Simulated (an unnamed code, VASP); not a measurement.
**ZrO2 in VASP and in the unnamed code**

INCAR

```
ALGO     = Normal         # electronic algorithm
EDIFF    = 1E-6           # SCF threshold, eV
ENCUT    = 600            # plane-wave cutoff, eV
GGA      = PS             # functional
GGA_COMPAT= False        
ISIF     = 2              # what is computed and relaxed
ISMEAR   = 0              # smearing method
LASPH    = True           # aspherical terms in the spheres
LCHARG   = False          # write CHGCAR
LREAL    = False          # projectors in reciprocal space
LWAVE    = False          # write WAVECAR
NBANDS   = 19             # bands
NELM     = 120            # most SCF steps
PREC     = Accurate       # precision mode
SIGMA    = 0.05           # smearing width, eV
```

Contents of KPOINTS:

```
k-points
0
Gamma
  8 8 8
```

File POSCAR:

```
ZrO2
1.0
    0.0000000000      2.5321097287      2.5321097287
    2.5321097287      0.0000000000      2.5321097287
    2.5321097287      2.5321097287      0.0000000000
Zr O
1 2
Direct
    0.0000000000      0.0000000000      0.0000000000
    0.2300956493      0.2300956493      0.2699043507
    0.7699043507      0.7699043507      0.7300956493
```

Input for the unnamed code:

```yaml
crystal:
  lattice:
    - [0.0, 2.5321097287, 2.5321097287]
    - [2.5321097287, 0.0, 2.5321097287]
    - [2.5321097287, 2.5321097287, 0.0]
  atoms:
    - { symbol: Zr, position: [0.0, 0.0, 0.0] }
    - { symbol: O, position: [0.2300956493, 0.2300956493, 0.2699043507] }
    - { symbol: O, position: [0.7699043507, 0.7699043507, 0.7300956493] }
basis:
  ecutwfc: 520.0
kpoints:
  mp_grid: { grid: [8, 8, 8] }
hamiltonian:
  xc: pbesol
  pseudopotentials: { kind: paw, paw: { folder: soft_1 } }
scf:
  occupations: { method: gaussian, width: 0.05 }
output:
  forces: true
  stress: true
  eigenvalues: true
```

Change from the starting cell: mode 4 frozen in at +0.000 Å and mode 9 at -0.101 Å (largest displacements).

Alike in both runs: task single point; functional PBEsol; k mesh 8 × 8 × 8; occupations gaussian, width 0.05 eV; no spin polarisation.

|  | VASP | unnamed code |
| --- | --- | --- |
| version | VASP 6.6.1 | unnamed code |
| potentials or method | VASP PAW PBE potentials, release 64 (Zr_sv, O), cutoff 600 eV | scalar-relativistic, plane waves, PAW |
| valence electrons in the cell | 24 | 24 |

|  | VASP | unnamed code | unnamed code less VASP |
| --- | --- | --- | --- |
| gap on the k mesh at the Fermi level (eV) | 3.20 | 3.21 | +0.008 |
| least direct gap on the mesh (eV) | 3.53 | 3.54 | +0.004 |
| pressure (GPa) | 2.5 | 2.3 | -0.24 |
| traceless stress, the component that is largest in VASP (GPa) | 7.54 | 7.34 | -0.198 |
| rms of the force components (eV/Å) | 0.940 | 0.934 | -0.0054 |

VASP's potentials were made for PBE, not for PBEsol, and the unnamed code warns of the same on its side. Atom by atom the forces differ by 0.005 eV/Å (rms over components). With one functional, cell and mesh, what is left measures potentials, basis and numerics.

Run times:

|  | VASP | unnamed code |
| --- | --- | --- |
| wall time | not given | 6.4 s |
| run on | 1 core | 1 thread |
| processor | Intel Xeon 6975P-C (Granite Rapids) | Arm Neoverse N1 |
| launch command | `mpirun -np 1 vasp_std > vasp.out` | `dft run input.yaml --threads 1 --pin off --max-ram 2048MiB --backend cpu --events-out ev --progress --plain --runs-dir out` |

Each run was timed once on a shared host, so it is rough. A run may also have computed things that aren't shown. The unnamed code was a development build. These times show the scale of the cost.
